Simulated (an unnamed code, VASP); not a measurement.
One calculation of ScTa3F, two programs

```
CELL_PARAMETERS angstrom
2.90090 -3.56244 0.00000
2.90090 3.56244 0.00000
0.00000 0.00000 4.64532
ATOMIC_POSITIONS crystal
Sc 0.50000 0.50000 0.00000
Ta 0.79970 0.20030 0.50000
Ta 0.20030 0.79970 0.50000
Ta 0.00000 0.00000 0.00000
F 0.50000 0.50000 0.50000
```

Alike in both runs: functional PBE; k mesh 8 × 8 × 8; occupations gaussian, width 0.1 eV; no spin polarisation.

The unnamed code relaxed the structure, and its values are those at the end. VASP's run is a single point on that final structure, the one shown.

|  | VASP | unnamed code |
| --- | --- | --- |
| version | VASP 6.6.1 | unnamed code |
| potentials or method | VASP PAW PBE potentials, release 64 (Sc_sv, Ta_pv, F) | scalar-relativistic, plane waves, PAW |
| plane-wave cutoff (eV) | 520 | 420 |
| valence electrons in the cell | 51 | 57 |

```tsv
	VASP	unnamed code	unnamed code less VASP
gap on the k mesh at the Fermi level (eV)	none	none	-
pressure (GPa)	0.1	0.0	-0.06
rms of the force components (eV/Å)	0.014	0.000	-0.0136
```

A gap of «none» marks a metal or a gap that the smearing closes. VASP's potentials hold 51 valence electrons a cell and the unnamed code's 57, so a difference there can come from the potentials and not from the codes.

Spin-orbit coupling is off throughout.

Time and hardware:

|  | unnamed code | VASP |
| --- | --- | --- |
| wall time | 263 s | not given |
| run on | 1 thread | 1 core |
| processor | Intel Xeon at 2.5 GHz (Skylake/Cascade Lake) | virtual AMD Turin |
| launch command | `dft run input.yaml --threads 1 --pin off --max-ram 2560MiB --backend cpu --events-out ev --progress --plain --runs-dir out` | `mpirun -np 1 vasp_std > vasp.out` |

Each time is that of a single run on a host shared with other jobs, which can slow it. The unnamed code's time covers its whole relaxation, of 6 steps. The unnamed code was a development build. These times show the scale of the cost.
